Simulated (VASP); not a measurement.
# AlAsH2: single point with PBE+D3(BJ)

System: AlAsH2, a slab with vacuum.

```
Al As H
1.0
     3.91920    0.00000    0.00000
    -1.95960    3.39413    0.00000
     0.00000    0.00000   32.00000
Al As H
1 1 2
Direct
  0.33333 0.66667 0.51250
  0.66667 0.33333 0.48750
  0.33333 0.66667 0.56000
  0.66667 0.33333 0.44062
```

| Item | Value |
| --- | --- |
| Program | VASP 6.6.1 |
| Task | single point |
| Functional | PBE |
| Dispersion | D3(BJ) |
| Potentials or basis | VASP PAW PBE potentials, release 64 (Al, As, H) |
| Cutoff | 400 eV |
| k mesh | 6 × 6 × 1 |
| Occupations | gaussian, width 0.1 eV |
| Spin | no spin polarisation |
| Dipole correction | yes |
| Further INCAR settings | ALGO = Normal; EDIFF = 1e-06; NBANDS = 13; NELMDL = -8 |

| Item | Value |
| --- | --- |
| Largest force | 1.016 eV/Å |
| Band gap on the k mesh | 3.03 eV |
| Dispersion energy per atom | -0.096 eV |

Forces on the atoms (eV/Å):
```
Al   0.000  0.000 -0.501
As   0.000  0.000 -0.125
H    0.000  0.000  1.016
H    0.000  0.000 -0.390
```

Levels at points of the mesh, in eV from the valence-band top:
| k point | band 3 | band 4 | band 5 | band 6 | band 7 | band 8 |
| --- | --- | --- | --- | --- | --- | --- |
| (0.00, 0.00, 0.00) | -2.01 | 0.00 | 0.00 | 3.03 | 3.70 | 4.79 |
| (0.50, 0.00, 0.00) | -3.93 | -1.76 | -1.19 | 3.06 | 4.06 | 5.04 |

Wall time 74 s on 1 thread of Intel Xeon 8481C, with other jobs on the host, peak memory 0.42 GiB.
